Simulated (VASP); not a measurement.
# Ga2O3 (R-3c) in VASP: settings compared

Ga2O3 is run at these levels: PBE, r2SCAN; tasks: single point.

All numbers are computed with VASP 6.6.1; they aren't measurements. Logs are shortened: lines on timing, memory, paths and dates and some standing lists are left out, and cuts for length are marked.

## (1) The cell of the first run

The structure is trigonal, space group R-3c (No. 167). Conventional cell: a = 4.985 Å, b = 4.985 Å, c = 13.442 Å, α = 90.00°, β = 90.00°, γ = 120.00°. Ga (site symmetry 3) has 6 O at 1.93 to 2.07 Å within 2.6 Å. Within 3.1 Å of O (site symmetry 2) lie 4 Ga at 1.93 to 2.07 Å and 12 O at 2.62 to 3.01 Å.

## (2) Single point, PBE

INCAR reads:

```
SYSTEM = Ga2O3
PREC = Accurate
ENCUT = 520
EDIFF = 1E-6
ISMEAR = -1
SIGMA = 0.02
LREAL = .FALSE.
LASPH = .TRUE.
NELM = 60
ALGO = Normal
ISIF = 2
LWAVE = .FALSE.
LCHARG = .TRUE.
GGA = PE
LELF = .TRUE.
LVHAR = .TRUE.
NBANDS = 55
```

KPOINTS reads:

```
Automatic mesh
0
G
  6 6 6
  0 0 0
```

POSCAR reads:

```
Ga2O3
1.0
    2.4922617652      1.4389080010      4.4806389205
   -2.4922617652      1.4389080010      4.4806389205
    0.0000000000     -2.8778160020      4.4806389205
Ga O
4 6
Direct
    0.8554263236      0.8554263236      0.8554263236
    0.6445736764      0.6445736764      0.6445736764
    0.1445736764      0.1445736764      0.1445736764
    0.3554263236      0.3554263236      0.3554263236
    0.7500000000      0.4463665335      0.0536334665
    0.4463665335      0.0536334665      0.7500000000
    0.0536334665      0.7500000000      0.4463665335
    0.2500000000      0.5536334665      0.9463665335
    0.9463665335      0.2500000000      0.5536334665
    0.5536334665      0.9463665335      0.2500000000
```

Potentials or basis: VASP PAW PBE potentials, release 64 (Ga_d, O).

Started as:

```bash
cat potpaw_PBE.64/Ga_d/POTCAR potpaw_PBE.64/O/POTCAR > POTCAR
mpirun -np 1 vasp_std > vasp.out
```

OUTCAR:

```text
SYSTEM = Ga2O3
   PREC = Accurate
   ENCUT = 520
   EDIFF = 1E-6
   ISMEAR = -1
   LREAL = .FALSE.
   LASPH = .TRUE.
   NELM = 60
   ISIF = 2
   GGA = PE

 ion  position               nearest neighbor table
   1  0.855  0.855  0.855-   9 1.93  10 1.93   8 1.93   7 2.07   5 2.07   6 2.07   2 2.83
   2  0.645  0.645  0.645-   8 1.93  10 1.93   9 1.93   5 2.07   7 2.07   6 2.07   1 2.83
   3  0.145  0.145  0.145-   7 1.93   6 1.93   5 1.93   9 2.07   8 2.07  10 2.07   4 2.83
   4  0.355  0.355  0.355-   5 1.93   6 1.93   7 1.93   8 2.07   9 2.07  10 2.07   3 2.83
   5  0.750  0.446  0.054-   4 1.93   3 1.93   2 2.07   1 2.07
   6  0.446  0.054  0.750-   3 1.93   4 1.93   1 2.07   2 2.07
   7  0.054  0.750  0.446-   3 1.93   4 1.93   1 2.07   2 2.07
   8  0.250  0.554  0.946-   2 1.93   1 1.93   4 2.07   3 2.07
   9  0.946  0.250  0.554-   1 1.93   2 1.93   3 2.07   4 2.07
  10  0.554  0.946  0.250-   1 1.93   2 1.93   3 2.07   4 2.07

  LATTYP: Found a trigonal (rhomboedric) cell.
 ALAT       =     5.3252183127
 COS(alpha) =     0.5619310501

  Lattice vectors:

 A1 = (   2.4922617652,   1.4389080010,   4.4806389205)
 A2 = (  -2.4922617652,   1.4389080010,   4.4806389205)
 A3 = (   0.0000000000,  -2.8778160020,   4.4806389205)

Analysis of symmetry for initial positions (statically):
=====================================================================
 Subroutine PRICEL returns:
 Original cell was already a primitive cell.

 Routine SETGRP: Setting up the symmetry group for a
 trigonal (rhombohedral) supercell.

 Subroutine GETGRP returns: Found 12 space group operations
 (whereof  6 operations were pure point group operations)
 out of a pool of 12 trial point group operations.

The static configuration has the point symmetry S_6 .
 The point group associated with its full space group is D_3d.

Analysis of symmetry for dynamics (positions and initial velocities):
=====================================================================
 Subroutine PRICEL returns:
 Original cell was already a primitive cell.

 Routine SETGRP: Setting up the symmetry group for a
 trigonal (rhombohedral) supercell.

 Subroutine GETGRP returns: Found 12 space group operations
 (whereof  6 operations were pure point group operations)
 out of a pool of 12 trial point group operations.

The dynamic configuration has the point symmetry S_6 .
 The point group associated with its full space group is D_3d.

 Subroutine INISYM returns: Found 12 space group operations
 (whereof  6 operations are pure point group operations),
 and found     1 'primitive' translations

----------------------------------------------------------------------------------------

                                     Primitive cell

  volume of cell :      96.4091

  direct lattice vectors                    reciprocal lattice vectors
     2.492261765  1.438908001  4.480638920     0.200620981  0.115828577  0.074394152
    -2.492261765  1.438908001  4.480638920    -0.200620981  0.115828577  0.074394152
     0.000000000 -2.877816002  4.480638920     0.000000000 -0.231657155  0.074394152

  length of vectors
     5.325218313  5.325218313  5.325218313     0.243309530  0.243309530  0.243309530

  position of ions in fractional coordinates (direct lattice)
     0.855426324  0.855426324  0.855426324
     0.644573676  0.644573676  0.644573676
     0.144573676  0.144573676  0.144573676
     0.355426324  0.355426324  0.355426324
     0.750000000  0.446366533  0.053633467
     0.446366533  0.053633467  0.750000000
     0.053633467  0.750000000  0.446366533
     0.250000000  0.553633467  0.946366533
     0.946366533  0.250000000  0.553633467
     0.553633467  0.946366533  0.250000000

  ion indices of the primitive-cell ions
   primitive index   ion index
                 1           1
                 2           2
                 3           3
                 4           4
                 5           5
                 6           6
                 7           7
                 8           8
                 9           9
                10          10

----------------------------------------------------------------------------------------

 KPOINTS: Automatic mesh

Automatic generation of k-mesh.
 Grid dimensions read from file:
 generate k-points for:    6    6    6

 Generating k-lattice:

  Cartesian coordinates                     Fractional coordinates (reciprocal lattice)
     0.033436830  0.019304763  0.012399025     0.166666667  0.000000000  0.000000000
    -0.033436830  0.019304763  0.012399025     0.000000000  0.166666667  0.000000000
     0.000000000 -0.038609526  0.012399025     0.000000000  0.000000000  0.166666667

  Length of vectors
     0.040551588  0.040551588  0.040551588

  Shift w.r.t. Gamma in fractional coordinates (k-lattice)
     0.000000000  0.000000000  0.000000000

 Subroutine IBZKPT returns following result:
 ===========================================

 Found     32 irreducible k-points:

 Following reciprocal coordinates:
            Coordinates               Weight
  0.000000  0.000000  0.000000      1.000000
  0.166667 -0.000000  0.000000      6.000000
  0.333333 -0.000000  0.000000      6.000000
  0.500000 -0.000000  0.000000      3.000000
  0.166667  0.166667  0.000000      6.000000
  0.333333  0.166667  0.000000     12.000000
[... 16 lines left out ...]
  0.500000  0.500000  0.166667      6.000000
 -0.333333  0.500000  0.166667     12.000000
 [... further k-points ...]
   k-points           NKPTS =     32   k-points in BZ     NKDIM =     32   number of bands    NBANDS=     55
   number of dos      NEDOS =    301   number of ions     NIONS =     10
   total plane-waves  NPLWV =  64000
   dimension x,y,z NGX =    40 NGY =   40 NGZ =   40
   dimension x,y,z NGXF=    80 NGYF=   80 NGZF=   80
   ions per type =               4   6
   NGX,Y,Z   is equivalent  to a cutoff of  12.49, 12.49, 12.49 a.u.
   NGXF,Y,Z  is equivalent  to a cutoff of  24.97, 24.97, 24.97 a.u.
 SYSTEM =  Ga2O3
   PREC   = accura    normal or accurate (medium, high low for compatibility)
   ISTART =      0    job   : 0-new  1-cont  2-samecut
   ICHARG =      2    charge: 1-file 2-atom 10-const
   ISPIN  =      1    spin polarized calculation?
   LNONCOLLINEAR =      F non collinear calculations
   LSORBIT =      F    spin-orbit coupling
   LASPH  =      T    aspherical Exc in radial PAW
   ENCUT  =  520.0 eV  38.22 Ry    6.18 a.u.   9.90  9.90  9.90*2*pi/ulx,y,z
   NELM   =     60;   NELMIN=  2; NELMDL= -5     # of ELM steps
   EDIFF  = 0.1E-05   stopping-criterion for ELM
   LREAL  =      F    real-space projection
   EDIFFG = 0.1E-04   stopping-criterion for IOM
   NSW    =      0    number of steps for IOM
   IBRION =     -1    ionic relax: 0-MD 1-quasi-New 2-CG
   NFREE  =      0    steps in history (QN), initial steepest desc. (CG)
   ISIF   =      2    stress and relaxation
   ISYM   =      2    0-nonsym 1-usesym 2-fastsym
   POTIM  = 0.5000    time-step for ionic-motion
   TEBEG  =    0.0;   TEEND  =   0.0 temperature during run
   PSTRESS=    0.0 pullay stress
   NELECT =      88.0000    total number of electrons
   NUPDOWN=      -1.0000    fix difference up-down
   EMIN   =  10.00;   EMAX   =-10.00  energy-range for DOS
   EFERMI =   0.00;   METHOD = LEGACY
   ISMEAR =    -1;   SIGMA  =   0.02  broadening in eV -4-tet -1-fermi 0-gaus
   EFERMI_NEDOS =   21; number of points for ismear=-14 and -15
   IALGO  =     38    algorithm
   IMIX   =      4    mixing-type and parameters
     AMIX     =   0.40;   BMIX     =  1.00
     AMIX_MAG =   1.60;   BMIX_MAG =  1.00
  volume/ion in A,a.u.               =       9.64        65.06
  Fermi-wavevector in a.u.,A,eV,Ry     =   1.588046  3.000972 34.312401  2.521890
  Thomas-Fermi vector in A             =   2.687110
   LORBIT       =      0    0 simple, 1 ext, 2 COOP (PROOUT), +10 PAW based schemes
   GGA     = PE    functional components
[... 5 lines left out ...]
 non-spin polarized calculation
  energy-cutoff  :      520.00
  volume of cell :       96.41
 maximum number of plane-waves:      2610
   NGX = 19   NGY = 19   NGZ = 19

 number of electron      87.9999977 magnetization

 Free energy of the ion-electron system (eV)
  ---------------------------------------------------
  ext. energy  EPLUGINS =         0.00000000
  ---------------------------------------------------
  free energy    TOTEN  =       -59.24222575 eV

  energy without entropy =      -59.24222575  energy(sigma->0) =      -59.24222575

 E-fermi :   4.9803     XC(G=0): -12.2006

 val. band max:        4.5529879682   @ k =  -0.1667   0.1667   0.0000
 cond. band min:       7.3994335043   @ k =   0.0000   0.0000   0.0000
 fundamental gap:      2.8464455361
 Fermi energy:         4.9802645235

 k-point     1 :       0.0000    0.0000    0.0000
  band No.  band energies     occupation
      1     -14.4644      2.00000
      2     -12.4484      2.00000
      3     -12.4484      2.00000
      4     -12.4257      2.00000
      5     -12.3983      2.00000
      6     -12.3983      2.00000
[... 47 lines left out ...]
     54      15.7560      0.00000
     55      16.9622      0.00000

 k-point     2 :       0.1667   -0.0000    0.0000
  band No.  band energies     occupation
      1     -14.3380      2.00000
      2     -12.5812      2.00000
      3     -12.4612      2.00000
      4     -12.4561      2.00000
      5     -12.4092      2.00000
      6     -12.3919      2.00000
[... 47 lines left out ...]
     54      16.3802      0.00000
     55      16.7698      0.00000
[... 1216 lines left out ...]
     54      16.8190      0.00000
     55      16.9146      0.00000

 k-point    24 :      -0.3333    0.5000    0.1667
  band No.  band energies     occupation
      1     -13.4232      2.00000
      2     -13.1093      2.00000
      3     -12.8047      2.00000
      4     -12.6761      2.00000
      5     -12.4418      2.00000
      6     -12.3991      2.00000
[... 47 lines left out ...]
     54      16.6522      0.00000
     55      16.9589      0.00000

 [... further k-points ...]

------------------------ aborting loop because EDIFF is reached ----------------------------------------

  FORCE on cell =-STRESS in cart. coord.  units (eV):
  Direction    XX          YY          ZZ          XY          YZ          ZX
  --------------------------------------------------------------------------------------
  -------------------------------------------------------------------------------------
  Total        6.5589635      6.5589635      5.7874673     -0.0000000      0.0000000      0.0000000
  in kB      109.0003561    109.0003561     96.1792202     -0.0000000      0.0000000      0.0000000
  external PRESSURE =     104.7266441 kB  Pullay stress =       0.0000000 kB

 VOLUME and BASIS-vectors are now :
 -----------------------------------------------------------------------------
  energy-cutoff  :      520.00
  volume of cell :       96.41
      direct lattice vectors                 reciprocal lattice vectors
     2.492261765  1.438908001  4.480638920     0.200620981  0.115828577  0.074394152
    -2.492261765  1.438908001  4.480638920    -0.200620981  0.115828577  0.074394152
     0.000000000 -2.877816002  4.480638920     0.000000000 -0.231657155  0.074394152

 POSITION                                       TOTAL-FORCE (eV/Angst)
 -----------------------------------------------------------------------------------
      0.00000      0.00000     11.49857         0.000000     -0.000000      0.069265
      0.00000      0.00000      8.66431         0.000000     -0.000000     -0.069265
      0.00000      0.00000      1.94335         0.000000      0.000000     -0.069265
      0.00000      0.00000      4.77761         0.000000      0.000000      0.069265
      0.75673      1.56711      5.60080        -0.010218      0.017698      0.000000
      0.97879     -1.43891      5.60080         0.020435     -0.000000     -0.000000
     -1.73553     -0.12821      5.60080        -0.010218     -0.017698      0.000000
     -0.75673     -1.56711      7.84112         0.010218     -0.017698      0.000000
      1.73553      0.12821      7.84112         0.010218      0.017698      0.000000
     -0.97879      1.43891      7.84112        -0.020435      0.000000     -0.000000
 -----------------------------------------------------------------------------------
    total drift:                               -0.000000     -0.000000      0.000000

  FREE ENERGIE OF THE ION-ELECTRON SYSTEM (eV)
  ---------------------------------------------------
  free  energy   TOTEN  =       -59.2422257471 eV

  energy  without entropy=      -59.2422257471  energy(sigma->0) =      -59.24222575
```

Run time: 2.6 min. Hardware: 1 thread of Intel Xeon 6975P-C (Granite Rapids), shared host; peak memory 0.31 GiB.

What came out:

```
Free energy            : -59.2422 eV
Pressure               : 10.5 GPa
Largest force          : 0.069 eV/Å
Band gap on the k mesh : 2.85 eV (least direct gap 3.10 eV)
```

Forces in eV/Å, atoms in the order of the input:
```
Ga   0.000  0.000  0.069
Ga   0.000  0.000 -0.069
Ga   0.000  0.000 -0.069
Ga   0.000  0.000  0.069
O   -0.010  0.018  0.000
O    0.020  0.000  0.000
O   -0.010 -0.018  0.000
O    0.010 -0.018  0.000
O    0.010  0.018  0.000
O   -0.020  0.000  0.000
```

Caveat: the cell stands under pressure.

## (3) Single point, r2SCAN

POSCAR is that of step 2.

INCAR.step1 reads:

```
SYSTEM = Ga2O3
ALGO = Normal
EDIFF = 1E-4
ENCUT = 520
GGA = PE
ISMEAR = -1
LASPH = .True.
LCHARG = .False.
LREAL = .False.
LWAVE = .True.
NBANDS = 55
NELM = 60
PREC = Accurate
SIGMA = 0.02
```

INCAR.step2 reads:

```
SYSTEM = Ga2O3
ALGO = Normal
EDIFF = 1E-6
ENCUT = 520
ISIF = 2
ISMEAR = -1
ISTART = 1
LASPH = .True.
LCHARG = .False.
LMIXTAU = .True.
LREAL = .False.
LWAVE = .False.
METAGGA = R2SCAN
NBANDS = 55
NELM = 60
PREC = Accurate
SIGMA = 0.02
```

KPOINTS reads:

```
k-points
0
Gamma
  6 6 6
  0 0 0
```

Potentials or basis: VASP PAW PBE potentials, release 64 (Ga_d, O).

Started as:

```bash
cat potpaw_PBE.64/Ga_d/POTCAR potpaw_PBE.64/O/POTCAR > POTCAR
cp INCAR.step1 INCAR
mpirun -np 1 vasp_std > vasp.out
cp INCAR.step2 INCAR
mpirun -np 1 vasp_std > vasp.out
```

It took 7.6 min on 1 thread of Intel Xeon 6975P-C (Granite Rapids), shared host; peak memory 0.33 GiB.

Results (log left out):

* Free energy: -102.3286 eV
* Pressure: 1.9 GPa
* Largest force: 0.041 eV/Å
* Band gap on the k mesh: 3.54 eV (least direct gap 3.80 eV)

Forces in eV/Å, atoms in the order of the input:
```
Ga   0.000  0.000 -0.034
Ga   0.000  0.000  0.034
Ga   0.000  0.000  0.034
Ga   0.000  0.000 -0.034
O   -0.021  0.036  0.000
O    0.041  0.000  0.000
O   -0.021 -0.036  0.000
O    0.021 -0.036  0.000
O    0.021  0.036  0.000
O   -0.041  0.000  0.000
```

Stress tensor (GPa, compression positive):
```
2.12 0.00 0.00
0.00 2.12 0.00
0.00 0.00 1.44
```

Levels at points of the mesh, in eV from the valence-band top:
| k point | band 40 | band 41 | band 42 | band 43 | band 44 | band 45 | band 46 | band 47 | band 48 | band 49 |
| --- | --- | --- | --- | --- | --- | --- | --- | --- | --- | --- |
| (0.00, 0.00, 0.00) | -0.32 | -0.31 | -0.31 | -0.26 | -0.26 | 3.54 | 7.50 | 7.66 | 9.78 | 11.11 |
| (0.50, 0.00, 0.00) | -1.19 | -1.00 | -1.00 | -0.16 | -0.16 | 7.21 | 7.21 | 7.54 | 7.54 | 10.78 |
| (0.50, 0.50, 0.00) | -1.03 | -0.87 | -0.70 | -0.25 | -0.14 | 7.37 | 7.56 | 8.43 | 8.58 | 9.63 |
| (0.50, 0.50, 0.50) | -1.50 | -0.30 | -0.30 | -0.30 | -0.30 | 6.64 | 6.64 | 8.72 | 8.72 | 10.32 |

Caveat: the PAW data sets were made with another functional, which shifts forces and pressure a little. A k mesh can miss the band edges.

[end of part 1 of 2]
